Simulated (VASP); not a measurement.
# WS2 (P6_3/mmc) in VASP: relaxation of cell and atoms with PBE

Aim: the relaxation of cell and atoms of WS2 with PBE.

All numbers are computed with VASP 6.6.1; they aren't measurements. Logs are shortened: lines on timing, memory, paths and dates and some standing lists are left out, and cuts for length are marked.

## Step 1: The cell of the first run

It takes space group P6_3/mmc (No. 194, hexagonal). The conventional cell has a = 3.187 Å, b = 3.187 Å, c = 14.615 Å, α = 90.00°, β = 90.00°, γ = 120.00°. S (site symmetry 3m) has 3 W at 2.42 Å and 7 S at 3.14 to 3.19 Å within 3.2 Å. W (site symmetry -6m2) has 6 S at 2.42 Å and 6 W at 3.19 Å within 3.2 Å.

## Step 2: Relaxation of cell and atoms, PBE

The input, INCAR:

```
SYSTEM = WS2
PREC = Accurate ; ENCUT = 500
EDIFF = 1E-7 ; ISMEAR = 0
SIGMA = 0.02 ; LREAL = .FALSE.
LASPH = .TRUE. ; NELM = 120
ALGO = Normal ; ISIF = 3
LWAVE = .FALSE. ; LCHARG = .FALSE.
GGA = PE ; IBRION = 2
NSW = 80 ; EDIFFG = -0.01
GGA_COMPAT = .FALSE. ; NELMIN = 4
```

The input, KPOINTS:

```
Automatic mesh
0
G
  12 12 2
  0 0 0
```

The input, POSCAR:

```
WS2
1.0
    3.1873440259      0.0000000000      0.0000000000
   -1.5936720130      2.7603208970      0.0000000000
    0.0000000000      0.0000000000     14.6152601952
S W
4 2
Direct
    0.3333333333      0.6666666667      0.6425165788
    0.6666666667      0.3333333333      0.1425165788
    0.6666666667      0.3333333333      0.3574834212
    0.3333333333      0.6666666667      0.8574834212
    0.3333333333      0.6666666667      0.2500000000
    0.6666666667      0.3333333333      0.7500000000
```

Potentials or basis: VASP PAW PBE potentials, release 64 (S, W_sv).

Run with:

```bash
> cat potpaw_PBE.64/S/POTCAR potpaw_PBE.64/W_sv/POTCAR > POTCAR
> mpirun -np 1 vasp_std > vasp.out
```

OUTCAR:

```text
SYSTEM = WS2
   PREC = Accurate
   ENCUT = 500
   EDIFF = 1E-7
   ISMEAR = 0
   LREAL = .FALSE.
   LASPH = .TRUE.
   NELM = 120
   ISIF = 3
   GGA = PE
   IBRION = 2
   NSW = 80
   EDIFFG = -0.01
   NELMIN = 4

 ion  position               nearest neighbor table
   1  0.333  0.667  0.643-   6 2.42   6 2.42   6 2.42
   2  0.667  0.333  0.143-   5 2.42   5 2.42   5 2.42
   3  0.667  0.333  0.357-   5 2.42   5 2.42   5 2.42
   4  0.333  0.667  0.857-   6 2.42   6 2.42   6 2.42
   5  0.333  0.667  0.250-   2 2.42   3 2.42   2 2.42   3 2.42   2 2.42   3 2.42
   6  0.667  0.333  0.750-   1 2.42   4 2.42   1 2.42   4 2.42   1 2.42   4 2.42

  LATTYP: Found a hexagonal cell.
 ALAT       =     3.1873440259
 C/A-ratio  =     4.5854040469

  Lattice vectors:

 A1 = (   3.1873440259,   0.0000000000,   0.0000000000)
 A2 = (  -1.5936720130,   2.7603208970,   0.0000000000)
 A3 = (   0.0000000000,   0.0000000000,  14.6152601952)

Analysis of symmetry for initial positions (statically):
=====================================================================
 Subroutine PRICEL returns:
 Original cell was already a primitive cell.

 Routine SETGRP: Setting up the symmetry group for a
 hexagonal supercell.

 Subroutine GETGRP returns: Found 24 space group operations
 (whereof 12 operations were pure point group operations)
 out of a pool of 24 trial point group operations.

The static configuration has the point symmetry D_3d.
 The point group associated with its full space group is D_6h.

Analysis of symmetry for dynamics (positions and initial velocities):
=====================================================================
 Subroutine PRICEL returns:
 Original cell was already a primitive cell.

 Routine SETGRP: Setting up the symmetry group for a
 hexagonal supercell.

 Subroutine GETGRP returns: Found 24 space group operations
 (whereof 12 operations were pure point group operations)
 out of a pool of 24 trial point group operations.

The dynamic configuration has the point symmetry D_3d.
 The point group associated with its full space group is D_6h.

 Subroutine INISYM returns: Found 24 space group operations
 (whereof 12 operations are pure point group operations),
 and found     1 'primitive' translations

----------------------------------------------------------------------------------------

                                     Primitive cell

  volume of cell :     128.5864

  direct lattice vectors                    reciprocal lattice vectors
     3.187344026  0.000000000  0.000000000     0.313740842  0.181138360  0.000000000
    -1.593672013  2.760320897  0.000000000     0.000000000  0.362276720  0.000000000
     0.000000000  0.000000000 14.615260195     0.000000000  0.000000000  0.068421635

  length of vectors
     3.187344026  3.187344026 14.615260195     0.362276720  0.362276720  0.068421635

  position of ions in fractional coordinates (direct lattice)
     0.333333333  0.666666667  0.642516579
     0.666666667  0.333333333  0.142516579
     0.666666667  0.333333333  0.357483421
     0.333333333  0.666666667  0.857483421
     0.333333333  0.666666667  0.250000000
     0.666666667  0.333333333  0.750000000

  ion indices of the primitive-cell ions
   primitive index   ion index
                 1           1
                 2           2
                 3           3
                 4           4
                 5           5
                 6           6

----------------------------------------------------------------------------------------

 KPOINTS: Automatic mesh

Automatic generation of k-mesh.
 Grid dimensions read from file:
 generate k-points for:   12   12    2

 Generating k-lattice:

  Cartesian coordinates                     Fractional coordinates (reciprocal lattice)
     0.026145070  0.015094863  0.000000000     0.083333333  0.000000000  0.000000000
     0.000000000  0.030189727  0.000000000     0.000000000  0.083333333  0.000000000
     0.000000000  0.000000000  0.034210818     0.000000000  0.000000000  0.500000000

  Length of vectors
     0.030189727  0.030189727  0.034210818

  Shift w.r.t. Gamma in fractional coordinates (k-lattice)
     0.000000000  0.000000000  0.000000000

 Subroutine IBZKPT returns following result:
 ===========================================

 Found     38 irreducible k-points:

 Following reciprocal coordinates:
            Coordinates               Weight
  0.000000  0.000000  0.000000      1.000000
  0.083333  0.000000  0.000000      6.000000
  0.166667 -0.000000  0.000000      6.000000
  0.250000 -0.000000  0.000000      6.000000
  0.333333  0.000000  0.000000      6.000000
  0.416667 -0.000000  0.000000      6.000000
[... 16 lines left out ...]
  0.250000 -0.000000  0.500000      6.000000
  0.333333  0.000000  0.500000      6.000000
 [... further k-points ...]
   k-points           NKPTS =     38   k-points in BZ     NKDIM =     38   number of bands    NBANDS=     31
   number of dos      NEDOS =    301   number of ions     NIONS =      6
   total plane-waves  NPLWV =  62208
   dimension x,y,z NGX =    24 NGY =   24 NGZ =  108
   dimension x,y,z NGXF=    48 NGYF=   48 NGZF=  216
   ions per type =               4   2
   NGX,Y,Z   is equivalent  to a cutoff of  12.52, 12.52, 12.28 a.u.
   NGXF,Y,Z  is equivalent  to a cutoff of  25.04, 25.04, 24.57 a.u.
 SYSTEM =  WS2
   PREC   = accura    normal or accurate (medium, high low for compatibility)
   ISTART =      0    job   : 0-new  1-cont  2-samecut
   ICHARG =      2    charge: 1-file 2-atom 10-const
   ISPIN  =      1    spin polarized calculation?
   LNONCOLLINEAR =      F non collinear calculations
   LSORBIT =      F    spin-orbit coupling
   LASPH  =      T    aspherical Exc in radial PAW
   ENCUT  =  500.0 eV  36.75 Ry    6.06 a.u.   5.81  5.81 26.65*2*pi/ulx,y,z
   NELM   =    120;   NELMIN=  4; NELMDL= -5     # of ELM steps
   EDIFF  = 0.1E-06   stopping-criterion for ELM
   LREAL  =      F    real-space projection
   EDIFFG = -.1E-01   stopping-criterion for IOM
   NSW    =     80    number of steps for IOM
   IBRION =      2    ionic relax: 0-MD 1-quasi-New 2-CG
   NFREE  =      1    steps in history (QN), initial steepest desc. (CG)
   ISIF   =      3    stress and relaxation
   ISYM   =      2    0-nonsym 1-usesym 2-fastsym
   POTIM  = 0.5000    time-step for ionic-motion
   TEBEG  =    0.0;   TEEND  =   0.0 temperature during run
   PSTRESS=    0.0 pullay stress
   NELECT =      52.0000    total number of electrons
   NUPDOWN=      -1.0000    fix difference up-down
   EMIN   =  10.00;   EMAX   =-10.00  energy-range for DOS
   EFERMI =   0.00;   METHOD = LEGACY
   ISMEAR =     0;   SIGMA  =   0.02  broadening in eV -4-tet -1-fermi 0-gaus
   EFERMI_NEDOS =   21; number of points for ismear=-14 and -15
   IALGO  =     38    algorithm
   IMIX   =      4    mixing-type and parameters
     AMIX     =   0.40;   BMIX     =  1.00
     AMIX_MAG =   1.60;   BMIX_MAG =  1.00
  volume/ion in A,a.u.               =      21.43       144.62
  Fermi-wavevector in a.u.,A,eV,Ry     =   1.210629  2.287756 19.940992  1.465622
  Thomas-Fermi vector in A             =   2.346169
   LORBIT       =      0    0 simple, 1 ext, 2 COOP (PROOUT), +10 PAW based schemes
   GGA     = PE    functional components
   LHFCALC =     F    Hartree Fock is set to
   AEXX    =    0.0000 exact exchange contribution
   IVDW    =     0    specifies the selected vdW correction
   LEPSILON=     F    determine dielectric tensor
   LRPA    =     F    only Hartree local field effects (RPA)
 conjugate gradient relaxation of ions
 non-spin polarized calculation
 Gauss-broadening in eV      SIGMA  =   0.02
  energy-cutoff  :      500.00
  volume of cell :      128.59
 maximum number of plane-waves:      3292
 NGX is ok and might be reduce to    24
   NGX = 11   NGY = 11   NGZ = 53

 number of electron      52.0000001 magnetization

 Free energy of the ion-electron system (eV)
  ---------------------------------------------------
  ext. energy  EPLUGINS =         0.00000000
  ---------------------------------------------------
  free energy    TOTEN  =       -47.36311087 eV

  energy without entropy =      -47.36311087  energy(sigma->0) =      -47.36311087

 E-fermi :   5.0552     XC(G=0):  -9.6198

 val. band max:        4.8890384279   @ k =   0.0000   0.0000   0.0000
 cond. band min:       6.5033815293   @ k =   0.3333   0.3333   0.0000
 fundamental gap:      1.6143431014
 Fermi energy:         5.0551780076

 k-point     1 :       0.0000    0.0000    0.0000
  band No.  band energies     occupation
      1     -69.3510      2.00000
      2     -69.3510      2.00000
      3     -33.5795      2.00000
      4     -33.5795      2.00000
      5     -33.4352      2.00000
      6     -33.4352      2.00000
[... 23 lines left out ...]
     30       7.6255      0.00000
     31       7.7131      0.00000

 k-point     2 :       0.0833    0.0000    0.0000
  band No.  band energies     occupation
      1     -69.3499      2.00000
      2     -69.3499      2.00000
      3     -33.5755      2.00000
      4     -33.5755      2.00000
      5     -33.4574      2.00000
      6     -33.4574      2.00000
[... 23 lines left out ...]
     30       7.5217      0.00000
     31       7.6188      0.00000

 k-point     3 :       0.1667   -0.0000    0.0000
  band No.  band energies     occupation
      1     -69.3469      2.00000
      2     -69.3469      2.00000
      3     -33.5646      2.00000
      4     -33.5646      2.00000
      5     -33.5179      2.00000
      6     -33.5179      2.00000
[... 703 lines left out ...]
     30       7.2242      0.00000
     31       7.8884      0.00000

 k-point    24 :       0.3333    0.0000    0.5000
  band No.  band energies     occupation
      1     -69.3388      2.00000
      2     -69.3388      2.00000
      3     -33.6799      2.00000
      4     -33.6799      2.00000
      5     -33.5347      2.00000
      6     -33.5347      2.00000
[... 23 lines left out ...]
     30       7.2643      0.00000
     31       8.3483      0.00000

 [... further k-points ...]

------------------------ aborting loop because EDIFF is reached ----------------------------------------

  FORCE on cell =-STRESS in cart. coord.  units (eV):
  Direction    XX          YY          ZZ          XY          YZ          ZX
  --------------------------------------------------------------------------------------
  -------------------------------------------------------------------------------------
  Total        0.0102928      0.0102928      0.0207676     -0.0000000      0.0000000      0.0000000
  in kB        0.1282481      0.1282481      0.2587623     -0.0000000      0.0000000      0.0000000
  external PRESSURE =       0.1717529 kB  Pullay stress =       0.0000000 kB

 VOLUME and BASIS-vectors are now :
 -----------------------------------------------------------------------------
  energy-cutoff  :      500.00
  volume of cell :      128.59
      direct lattice vectors                 reciprocal lattice vectors
     3.187344026  0.000000000  0.000000000     0.313740842  0.181138360  0.000000000
    -1.593672013  2.760320897  0.000000000     0.000000000  0.362276720  0.000000000
     0.000000000  0.000000000 14.615260195     0.000000000  0.000000000  0.068421635

 POSITION                                       TOTAL-FORCE (eV/Angst)
 -----------------------------------------------------------------------------------
     -0.00000      1.84021      9.39055        -0.000000      0.000000     -0.009178
      1.59367      0.92011      2.08292         0.000000     -0.000000     -0.009178
      1.59367      0.92011      5.22471         0.000000      0.000000      0.009178
     -0.00000      1.84021     12.53234        -0.000000     -0.000000      0.009178
     -0.00000      1.84021      3.65382         0.000000     -0.000000      0.000000
      1.59367      0.92011     10.96145         0.000000      0.000000      0.000000
 -----------------------------------------------------------------------------------
    total drift:                               -0.000000      0.000000     -0.000000

  FREE ENERGIE OF THE ION-ELECTRON SYSTEM (eV)
  ---------------------------------------------------
  free  energy   TOTEN  =       -47.3631108682 eV

  energy  without entropy=      -47.3631108682  energy(sigma->0) =      -47.36311087

 reached required accuracy - stopping structural energy minimisation
```

Run time: 3.3 min. Hardware: 1 thread of Oxide Virtual Turin-like, shared host; peak memory 0.27 GiB.

What came out:

```
Free energy                  : -47.3631 eV
Pressure after relaxing      : 0.0 GPa
Largest force after relaxing : 0.009 eV/Å
Band gap on the k mesh       : 1.61 eV (least direct gap 1.80 eV)
```

Forces on the atoms (eV/Å):
```
S    0.000  0.000 -0.009
S    0.000  0.000 -0.009
S    0.000  0.000  0.009
S    0.000  0.000  0.009
W    0.000  0.000  0.000
W    0.000  0.000  0.000
```

Final structure:
```
S W
1.0
     3.18734    0.00000    0.00000
    -1.59367    2.76032    0.00000
     0.00000    0.00000   14.61526
S W
4 2
Direct
  0.33333 0.66667 0.64252
  0.66667 0.33333 0.14252
  0.66667 0.33333 0.35748
  0.33333 0.66667 0.85748
  0.33333 0.66667 0.25000
  0.66667 0.33333 0.75000
```

Caveat: the relaxation stopped at its first step, so nothing moved; spin-orbit coupling is left out, which moves the levels of the heavy elements; this functional lacks dispersion, which binds layers or chains, so the pressure and a relaxed spacing across them are unreliable.
